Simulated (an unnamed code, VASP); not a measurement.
**MgO: VASP beside the unnamed code**

The input POSCAR:

```
MgO
1.0
    0.0000000000      2.1870500000      2.1870500000
    2.1870500000      0.0000000000      2.1870500000
    2.1870500000      2.1870500000      0.0000000000
Mg O
1 1
Direct
    0.0000000000      0.0000000000      0.0000000000
    0.5000000000      0.5000000000      0.5000000000
```

Contents of INCAR.step1:

```
SYSTEM = MgO
ALGO = Normal
EDIFF = 1E-5
ENCUT = 920
GGA = PE
GGA_COMPAT = .False.
ISMEAR = -1
LASPH = .True.
LCHARG = .False.
LREAL = .False.
LWAVE = .True.
NBANDS = 15
NELM = 120
PREC = Accurate
SIGMA = 0.05
```

The input INCAR.step2:

```
SYSTEM = MgO
ALGO = Normal
EDIFF = 1E-6
ENCUT = 920
GGA_COMPAT = .False.
ISIF = 2
ISMEAR = -1
ISTART = 1
LASPH = .True.
LCHARG = .True.
LELF = .True.
LMIXTAU = .True.
LREAL = .False.
LVHAR = .True.
LWAVE = .False.
METAGGA = R2SCAN
NBANDS = 15
NELM = 120
PREC = Accurate
SIGMA = 0.05
```

File KPOINTS:

```
k-points
0
Gamma
  8 8 8
  0 0 0
```

Input for the unnamed code:

```yaml
crystal:
  lattice:
    - [0.0, 2.18705, 2.18705]
    - [2.18705, 0.0, 2.18705]
    - [2.18705, 2.18705, 0.0]
  atoms:
    - { symbol: Mg, position: [0.0, 0.0, 0.0] }
    - { symbol: O, position: [0.5, 0.5, 0.5] }
hamiltonian:
  xc: r2scan
  pseudopotentials: { kind: paw }
basis:
  ecutwfc: 500
kpoints:
  mp_grid: { grid: [8, 8, 8] }
scf:
  occupations: { method: fermi_dirac, width: 0.05 }
  lower_state_search: "off"
output:
  forces: true
  stress: true
  write_density: true
  write_potential: true
  elf: true
  volumetric_format: npy
```

Alike in both runs: task single point; functional r2SCAN; k mesh 8 × 8 × 8; occupations fermi-dirac, width 0.05 eV; no spin polarisation.

|  | VASP | unnamed code |
| --- | --- | --- |
| version | VASP 6.6.1 | unnamed code |
| potentials or method | VASP PAW PBE potentials, release 64 (Mg_sv, O) | PAW, plane waves, scalar-relativistic |
| plane-wave cutoff (eV) | 920 | 500 |
| valence electrons in the cell | 16 | 16 |

|  | VASP | unnamed code | unnamed code less VASP |
| --- | --- | --- | --- |
| gap on the k mesh at the Fermi level (eV) | 4.58 | 4.56 | -0.022 |
| pressure (GPa) | -15.2 | -15.5 | -0.36 |

VASP's potentials were made for PBE, not for r2SCAN.

Run times:

- unnamed code: 0.98 s of wall time on 2 threads of an Arm Neoverse V2, started by `dft run input.yaml --threads 2 --pin off --max-ram 5120MiB --backend cpu --events-out ev --progress --plain --runs-dir out`.

Each run was timed once on a shared host, so it is rough. A time includes anything else that the run computed. The unnamed code was a development build. These times show the scale of the cost.
